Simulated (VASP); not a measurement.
Input of a VASP 6.6.1 run:

Contents of POSCAR:

```
Ag
1.0
    0.0000000000      2.0427500000      2.0427500000
    2.0427500000      0.0000000000      2.0427500000
    2.0427500000      2.0427500000      0.0000000000
Ag
1
Direct
    0.0000000000      0.0000000000      0.0000000000
```

INCAR.step1

```
  PREC = Accurate
  ENCUT = 400
  EDIFF = 1E-6
  ISMEAR = 1
  SIGMA = 0.15
  LREAL = False
  LASPH = True
  NELM = 120
  ALGO = Normal
  ISIF = 2
  LWAVE = False
  LCHARG = True
  LMAXMIX = 4
  GGA = PE
  IVDW = 13
  NBANDS = 12
  GGA_COMPAT = False
  NEDOS = 2001
  LORBIT = 11
```

File KPOINTS.step1:

```
regular mesh
0
Gamma
  12 12 12
```

File INCAR.step2:

```
  PREC = Accurate
  ENCUT = 400
  EDIFF = 1E-6
  ISMEAR = -5
  SIGMA = 0.15
  LREAL = False
  LASPH = True
  NELM = 120
  ALGO = Normal
  ISIF = 2
  LWAVE = False
  LCHARG = False
  LMAXMIX = 4
  GGA = PE
  IVDW = 13
  LORBIT = 11
  NEDOS = 1001
  ICHARG = 11
  GGA_COMPAT = False
```

Contents of KPOINTS.step2:

```
regular mesh
0
Gamma
  18 18 18
```

Potentials or basis: VASP PAW PBE potentials, release 64 (Ag).

Launch:

```bash
$ cat potpaw_PBE.64/Ag/POTCAR > POTCAR
$ cp INCAR.step1 INCAR
$ cp KPOINTS.step1 KPOINTS
$ mpirun -np 1 vasp_std > vasp.out
$ cp INCAR.step2 INCAR
$ cp KPOINTS.step2 KPOINTS
$ mpirun -np 1 vasp_std > vasp.out
```

(1) What does it give for the dispersion energy per atom?

Answers

(1) -0.568 eV.

The VASP run behind this needed 23 s of wall time on one MPI rank of Intel Xeon 8481C. The host was shared with other jobs.
